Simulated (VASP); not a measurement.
# Ti2O (P-3m1) in VASP: elastic constants with LDA

Aim: the elastic constants of Ti2O with LDA.

All numbers are computed with VASP 6.6.1; they aren't measurements. Logs are shortened: lines on timing, memory, paths and dates and some standing lists are left out, and cuts for length are marked.

## (1) The cell of the first run

It takes space group P-3m1 (No. 164, trigonal). Conventional cell: a = 2.931 Å, b = 2.931 Å, c = 4.671 Å, α = 90.00°, β = 90.00°, γ = 120.00°. Ti (site symmetry 3m) has 3 O at 2.08 Å within 2.8 Å. O (site symmetry -3m) has 6 Ti at 2.08 Å within 2.8 Å.

## (2) Elastic constants, LDA

File INCAR:

```
ALGO = Normal
EDIFF = 1E-8
ENCUT = 600
GGA = CA
GGA_COMPAT = False
IBRION = 6
ISIF = 3
ISMEAR = -1
LASPH = True
LCHARG = True
LREAL = False
LWAVE = False
NBANDS = 22
NELM = 120
NFREE = 2
NSW = 1
POTIM = 0.015
PREC = Accurate
SIGMA = 0.15
```

File KPOINTS:

```
k-points
0
Gamma
  2 2 1
```

File POSCAR:

```
Ti2O
1.0
    2.9305479371      0.0000000000      0.0000000000
   -1.4652739686      2.5379289606      0.0000000000
    0.0000000000      0.0000000000      4.6710209581
Ti O
2 1
Direct
    0.6666666667      0.3333333333      0.2602113922
    0.3333333333      0.6666666667      0.7397886078
    0.0000000000      0.0000000000      0.0000000000
```

Potentials or basis: VASP PAW LDA potentials, release 64 (Ti_sv, O).

On the command line:

```
$ cat potpaw_LDA.64/Ti_sv/POTCAR potpaw_LDA.64/O/POTCAR > POTCAR
$ mpirun -np 1 vasp_std > vasp.out
```

OUTCAR:

```text
EDIFF = 1E-8
   ENCUT = 600
   GGA = CA
   IBRION = 6
   ISIF = 3
   ISMEAR = -1
   LASPH = True
   LREAL = False
   NELM = 120
   NFREE = 2
   NSW = 1
   POTIM = 0.015
   PREC = Accurate

 ion  position               nearest neighbor table
   1  0.667  0.333  0.260-   3 2.08   3 2.08   3 2.08   2 2.81   2 2.81   2 2.81
   2  0.333  0.667  0.740-   3 2.08   3 2.08   3 2.08   1 2.81   1 2.81   1 2.81
   3  0.000  0.000  0.000-   1 2.08   2 2.08   1 2.08   2 2.08   1 2.08   2 2.08

  LATTYP: Found a hexagonal cell.
 ALAT       =     2.9305479371
 C/A-ratio  =     1.5939070298

  Lattice vectors:

 A1 = (   2.9305479371,   0.0000000000,   0.0000000000)
 A2 = (  -1.4652739686,   2.5379289606,   0.0000000000)
 A3 = (   0.0000000000,   0.0000000000,   4.6710209581)

Analysis of symmetry for initial positions (statically):
=====================================================================
 Subroutine PRICEL returns:
 Original cell was already a primitive cell.

 Routine SETGRP: Setting up the symmetry group for a
 hexagonal supercell.

 Subroutine GETGRP returns: Found 12 space group operations
 (whereof 12 operations were pure point group operations)
 out of a pool of 24 trial point group operations.

The static configuration has the point symmetry D_3d.

Analysis of symmetry for dynamics (positions and initial velocities):
=====================================================================
 Subroutine PRICEL returns:
 Original cell was already a primitive cell.

 Routine SETGRP: Setting up the symmetry group for a
 hexagonal supercell.

 Subroutine GETGRP returns: Found 12 space group operations
 (whereof 12 operations were pure point group operations)
 out of a pool of 24 trial point group operations.

The dynamic configuration has the point symmetry D_3d.

 Subroutine INISYM returns: Found 12 space group operations
 (whereof 12 operations are pure point group operations),
 and found     1 'primitive' translations

----------------------------------------------------------------------------------------

                                     Primitive cell

  volume of cell :      34.7408

  direct lattice vectors                    reciprocal lattice vectors
     2.930547937  0.000000000  0.000000000     0.341233115  0.197011031  0.000000000
    -1.465273969  2.537928961  0.000000000     0.000000000  0.394022061  0.000000000
     0.000000000  0.000000000  4.671020958     0.000000000  0.000000000  0.214085959

  length of vectors
     2.930547937  2.930547937  4.671020958     0.394022061  0.394022061  0.214085959

  position of ions in fractional coordinates (direct lattice)
     0.666666667  0.333333333  0.260211392
     0.333333333  0.666666667  0.739788608
     0.000000000  0.000000000  0.000000000

  ion indices of the primitive-cell ions
   primitive index   ion index
                 1           1
                 2           2
                 3           3

----------------------------------------------------------------------------------------

 KPOINTS: k-points

Automatic generation of k-mesh.
 Grid dimensions read from file:
 generate k-points for:    2    2    1

 Generating k-lattice:

  Cartesian coordinates                     Fractional coordinates (reciprocal lattice)
     0.170616557  0.098505515  0.000000000     0.500000000  0.000000000  0.000000000
[... 68 lines left out ...]
 non-spin polarized calculation
  energy-cutoff  :      600.00
  volume of cell :       34.74
 maximum number of plane-waves:      1172
 NGX is ok and might be reduce to    24
   NGX = 11   NGY = 11   NGZ = 19

--------------------------------------- Ionic step        1  -------------------------------------------

 number of electron      29.9999994 magnetization

 Free energy of the ion-electron system (eV)
  ---------------------------------------------------
  ext. energy  EPLUGINS =         0.00000000
  ---------------------------------------------------
  free energy    TOTEN  =       -29.05132008 eV

  energy without entropy =      -28.84201417  energy(sigma->0) =      -28.94666713

------------------------ aborting loop because EDIFF is reached ----------------------------------------

  FORCE on cell =-STRESS in cart. coord.  units (eV):
  Direction    XX          YY          ZZ          XY          YZ          ZX
  --------------------------------------------------------------------------------------
  -------------------------------------------------------------------------------------
  Total        0.8782815      0.8782815     -0.4943084     -0.0000000      0.0000000      0.0000000
  in kB       40.5045889     40.5045889    -22.7965148     -0.0000000      0.0000000      0.0000000
  external PRESSURE =      19.4042210 kB  Pullay stress =       0.0000000 kB
[... 92 lines left out ...]
  FREE ENERGIE OF THE ION-ELECTRON SYSTEM (eV)
  ---------------------------------------------------
  free  energy   TOTEN  =       -29.0328566375 eV

  energy  without entropy=      -28.8316506600  energy(sigma->0) =      -28.93225365

[... ionic steps 4 to 18 ...]

--------------------------------------- Ionic step       19  -------------------------------------------

 number of electron      29.9999995 magnetization

------------------------ aborting loop because EDIFF is reached ----------------------------------------
[... 69 lines left out ...]
--------------------------------------- Ionic step       21  -------------------------------------------

 number of electron      29.9999991 magnetization

 Free energy of the ion-electron system (eV)
  ---------------------------------------------------
  ext. energy  EPLUGINS =         0.00000000
  ---------------------------------------------------
  free energy    TOTEN  =       -29.05089589 eV

  energy without entropy =      -28.84221671  energy(sigma->0) =      -28.94655630

 E-fermi :  10.5213     XC(G=0): -12.8853

 val. band max:       10.4334349506   @ k =   0.0000   0.0000   0.0000
 cond. band min:      10.6514765650   @ k =   0.0000   0.0000   0.0000
 fundamental gap:      0.2180416144
 Fermi energy:        10.5212699991

 k-point     1 :       0.0000    0.0000    0.0000
  band No.  band energies     occupation
      1     -46.3540      2.00000
      2     -46.1879      2.00000
      3     -23.3569      2.00000
      4     -22.7640      2.00000
      5     -22.7640      2.00000
      6     -22.6577      2.00000
[... 14 lines left out ...]
     21      11.3697      0.00697
     22      14.4366      0.00000

 k-point     2 :       0.5000    0.0000    0.0000
  band No.  band energies     occupation
      1     -46.2205      2.00000
      2     -46.1491      2.00000
      3     -23.4069      2.00000
      4     -23.1817      2.00000
      5     -22.9401      2.00000
      6     -22.9072      2.00000
[... 44 lines left out ...]
  FREE ENERGIE OF THE ION-ELECTRON SYSTEM (eV)
  ---------------------------------------------------
  free  energy   TOTEN  =       -29.0508958867 eV

  energy  without entropy=      -28.8422167052  energy(sigma->0) =      -28.94655630

 INTERNAL STRAIN TENSORS FROM STRAINED CELLS
 ============================================

 INTERNAL STRAIN TENSOR FOR ION    1 for displacements in x,y,z  (eV/Angst):
          X           Y           Z          XY          YZ          ZX
  --------------------------------------------------------------------------------
  x     0.00000    -0.00000    -0.00000    -3.70000     0.00000    -0.53443
  y    -3.69187     3.68308    -0.00000    -0.00007    -0.33073    -0.00045
  z    -7.07502    -7.06547     3.18723     0.00171    -0.00565    -0.00054

 INTERNAL STRAIN TENSORS FROM DISPLACED ATOMS
 ============================================

 INTERNAL STRAIN TENSOR FOR ION    1 for displacements in x,y,z  (eV/Angst):
          X           Y           Z          XY          YZ          ZX
  --------------------------------------------------------------------------------
  x     0.00000    -0.00000     0.00000    -3.76680     0.00000    -0.51867
  y    -3.76680     3.76680    -0.00000    -0.00000    -0.51867     0.00000
  z    -7.10776    -7.10776     2.98438     0.00000     0.00000    -0.00000

 INTERNAL STRAIN TENSOR FOR ION    3 for displacements in x,y,z  (eV/Angst):
          X           Y           Z          XY          YZ          ZX
  --------------------------------------------------------------------------------
  x     0.00000     0.00000     0.00000     0.00000     0.00000     0.00000
  y     0.00000     0.00000     0.00000     0.00000     0.00000     0.00000
  z     0.00000     0.00000     0.00000     0.00000     0.00000     0.00000

 Eigenvectors and eigenvalues of the dynamical matrix
 ----------------------------------------------------

   1 f  =    9.707851 THz    60.996230 2PiTHz  323.819069 cm-1    40.148430 meV
             X         Y         Z           dx          dy          dz
      1.465274  0.845976  1.215453    -0.000000    0.000000    0.707107
     -0.000000  1.691953  3.455568    -0.000000    0.000000   -0.707107
      0.000000  0.000000  0.000000    -0.000000    0.000000   -0.000000
[... 43 lines left out ...]
   9 f/i=    8.214738 THz    51.614723 2PiTHz  274.014177 cm-1    33.973413 meV
             X         Y         Z           dx          dy          dz
      1.465274  0.845976  1.215453     0.088141   -0.253841    0.000000
     -0.000000  1.691953  3.455568     0.088141   -0.253841    0.000000
      0.000000  0.000000  0.000000    -0.303412    0.873804   -0.000000

--------------------------------------------------------------------------------------------------------

 ELASTIC MODULI CONTR FROM IONIC RELAXATION (kBar)
 Direction    XX          YY          ZZ          XY          YZ          ZX
 --------------------------------------------------------------------------------
 XX        -252.3873   -252.3873    105.9713      0.0000     -0.0000      0.0000
 YY        -252.3873   -252.3873    105.9713      0.0000     -0.0000      0.0000
 ZZ         105.9713    105.9713    -44.4948     -0.0000      0.0000     -0.0000
 XY           0.0000      0.0000     -0.0000     -0.0000      0.0000     -0.0000
 YZ          -0.0000     -0.0000      0.0000      0.0000     -0.0000      0.0000
 ZX           0.0000      0.0000     -0.0000     -0.0000      0.0000     -0.0000
 --------------------------------------------------------------------------------

 TOTAL ELASTIC MODULI (kBar)
 Direction    XX          YY          ZZ          XY          YZ          ZX
 --------------------------------------------------------------------------------
 XX        1884.1997   2334.6135   2077.7118     -0.0000    319.7732     -0.0000
 YY        2334.6135   1884.1997   2077.7118     -0.0000   -319.7732      0.0000
 ZZ        2077.7118   2077.7118   2993.0222     -0.0000      0.0000     -0.0000
 XY          -0.0000     -0.0000     -0.0000   -225.2069      0.0000    319.7733
 YZ         319.7732   -319.7732      0.0000      0.0000   1021.5359     -0.0000
 ZX          -0.0000      0.0000     -0.0000    319.7733     -0.0000   1021.5355
 --------------------------------------------------------------------------------
```

Wall time 60 s (1 thread of Intel Xeon 6975P-C, shared host); peak memory 0.15 GiB.

What came out:

| Quantity | Value |
| --- | --- |
| Voigt bulk modulus | 221 GPa |
| Highest phonon frequency at Γ, LO-TO splitting left out | 324 cm⁻¹ |
| Most unstable mode | 274i cm⁻¹ |

Phonon frequencies in cm⁻¹ (negative: imaginary):
```csv
q point,frequencies
"(0.000, 0.000, 0.000)",-274 -274 -164 -164 -1 0 0 274 324
```

Elastic tensor in Voigt notation (GPa, in the Cartesian axes of the cell as first typed):
```
192 238 209  32   0   0
238 192 209 -32   0   0
209 209 297   0   0   0
 32 -32   0 102   0   0
  0   0   0   0 102  32
  0   0   0   0  32 -23
```

Clamped-ion elastic tensor (GPa):
```
218 263 198  32   0   0
263 218 198 -32   0   0
198 198 301   0   0   0
 32 -32   0 102   0   0
  0   0   0   0 102  32
  0   0   0   0  32 -23
```

Pressure term: the pressures along x, y and z are 4.1, 4.1 and −2.3 GPa, from OUTCAR's first "in kB" line. By the convention of its IBRION = 6 tables, VASP leaves the pressure out of the nine constants of the upper-left block (C11, C12, …, C33). The slopes of stress against strain, which give the moduli and decide stability, include it. So each of those nine had the mean of the pressures along its two axes added, and the others, such as C44, are unchanged. For a stress that isn't hydrostatic this is approximate, and the constants may still be off by about 6.3 GPa. That makes C11 192 GPa in place of 188, and the Voigt bulk modulus 221 GPa in place of 219. The table in the OUTCAR excerpt is as VASP printed it.

Caveat: the k points lie up to 1.35 Å⁻¹ apart; the cell is under stress, which shifts elastic constants; some modes are imaginary; the elastic tensor has a negative eigenvalue, so either the cell is unstable as it stands or the mesh is too thin.
